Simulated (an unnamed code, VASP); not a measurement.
Given: the input of a run of the unnamed code on GaN.

The input input.yaml:

```yaml
crystal:
  lattice:
    - [0.0, 2.135235, 2.135235]
    - [2.135235, 0.0, 2.135235]
    - [2.135235, 2.135235, 0.0]
  atoms:
    - { symbol: Ga, position: [0.0, 0.0, 0.0] }
    - { symbol: "N", position: [0.5, 0.5, 0.5] }
kpoints:
  mp_grid: { grid: [8, 8, 8] }
scf:
  occupations: { method: fermi_dirac, width: 0.05 }
hamiltonian:
  xc: hse06
  pseudopotentials: { kind: all_electron, datasets: crystal }
output:
  forces: true
  stress: true
```

Potentials or basis: all-electron PAW datasets made for the crystal.

Command:

```bash
$ dft run input.yaml --threads 1 --pin off --max-ram 3072MiB --backend cpu --events-out ev --progress --plain --runs-dir out
```

**Question.** Translate it to VASP 6.6.1. Potentials there: VASP PAW PBE potentials, release 64 (Ga_d, N).

**Answer.** As run (the cutoff follows the program's own potentials):

Contents of POSCAR:

```
GaN
1.0
    0.0000000000      2.1352350000      2.1352350000
    2.1352350000      0.0000000000      2.1352350000
    2.1352350000      2.1352350000      0.0000000000
Ga N
1 1
Direct
    0.0000000000      0.0000000000      0.0000000000
    0.5000000000      0.5000000000      0.5000000000
```

File INCAR.step1:

```
SYSTEM = GaN
PREC = Accurate ; ENCUT = 520
EDIFF = 1E-5 ; ISMEAR = -1
SIGMA = 0.05 ; LREAL = .FALSE.
LASPH = .TRUE. ; NELM = 80
ALGO = Normal ; ISIF = 2
LWAVE = .TRUE. ; LCHARG = .FALSE.
GGA = PE ; NBANDS = 16
KPAR = 2
```

The input INCAR.step2:

```
SYSTEM = GaN
PREC = Accurate ; ENCUT = 520
EDIFF = 1E-6 ; ISMEAR = -1
SIGMA = 0.05 ; LREAL = .FALSE.
LASPH = .TRUE. ; NELM = 80
ALGO = Normal ; ISIF = 2
LWAVE = .FALSE. ; LCHARG = .FALSE.
GGA = PE ; LHFCALC = .TRUE.
HFSCREEN = 0.2079 ; PRECFOCK = Normal
ISTART = 1 ; NBANDS = 16
KPAR = 2
```

File KPOINTS:

```
regular mesh
0
G
  8 8 8
  0 0 0
```

Potentials or basis: VASP PAW PBE potentials, release 64 (Ga_d, N).

Launch:

```console
$ cat potpaw_PBE.64/Ga_d/POTCAR potpaw_PBE.64/N/POTCAR > POTCAR
$ cp INCAR.step1 INCAR
$ mpirun -np 2 vasp_std > vasp.out
$ cp INCAR.step2 INCAR
$ mpirun -np 2 vasp_std > vasp.out
```

Both were run:

|  | VASP | unnamed code | unnamed code less VASP |
| --- | --- | --- | --- |
| gap on the k mesh at the Fermi level (eV) | 1.65 | 1.67 | +0.028 |
| least direct gap on the mesh (eV) | 3.62 | 3.64 | +0.018 |
| pressure (GPa) | -8.9 | -9.8 | -0.86 |

The unnamed code ran all-electron here, and VASP with PAW potentials.

How long it took:

|  | unnamed code | VASP |
| --- | --- | --- |
| wall time | 7.8 min | not given |
| run on | 1 thread | 2 cores (one MPI rank each) |
| processor | Arm Neoverse V1 | Intel Xeon Platinum 8259CL (Skylake/Cascade Lake) |
| launch command | `dft run input.yaml --threads 1 --pin off --max-ram 3072MiB --backend cpu --events-out ev --progress --plain --runs-dir out` | `mpirun -np 2 vasp_std > vasp.out` |

Each run was timed once on a host shared with other jobs, which can slow it. A run may also have computed things that aren't shown. The unnamed code was a development build.
